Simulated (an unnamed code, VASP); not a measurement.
**SnO2: VASP beside the unnamed code**

```
CELL_PARAMETERS angstrom
4.72016 0.00000 0.00000
0.00000 4.72016 0.00000
0.00000 0.00000 3.18871
ATOMIC_POSITIONS crystal
Sn 0.00000 0.00000 0.00000
Sn 0.50000 0.50000 0.50000
O 0.30607 0.30607 0.00000
O 0.19393 0.80607 0.50000
O 0.69393 0.69393 0.00000
O 0.80607 0.19393 0.50000
```

Alike in both runs: functional LDA; k mesh 6 × 6 × 8; occupations gaussian, width 0.02 eV; no spin polarisation.

The unnamed code relaxed the structure, and its values are those at the end. VASP's run is a single point on that final structure, the one shown.

|  | VASP | unnamed code |
| --- | --- | --- |
| version | VASP 6.6.1 | unnamed code |
| potentials or method | VASP PAW LDA potentials, release 64 (Sn_d, O), cutoff 520 eV | scalar-relativistic, plane waves, PAW |
| valence electrons in the cell | 52 | 52 |

The unnamed code gave:

* gap on the k mesh at the Fermi level (eV): 1.18
* least direct gap on the mesh (eV): 1.18
* pressure (GPa): 0.0
* rms of the force components (eV/Å): 0.000

Which values does VASP return?

gap on the k mesh at the Fermi level (eV): 1.21; least direct gap on the mesh (eV): 1.21; pressure (GPa): 1.4; rms of the force components (eV/Å): 0.013.

LDA's correlation is that of Perdew and Zunger in VASP and of Perdew and Wang (1992) in the unnamed code.

Time and hardware:

- unnamed code: 12 s of wall time on 4 threads of an Intel Xeon Platinum 8259CL (Skylake/Cascade Lake), started by `dft run input.yaml --threads 4 --pin off --max-ram 12288MiB --backend cpu --events-out ev --progress --plain --runs-dir out`.

Each run was timed once on a shared host, so it is rough. The unnamed code's time covers its whole relaxation, of 7 steps. The unnamed code was a development build.
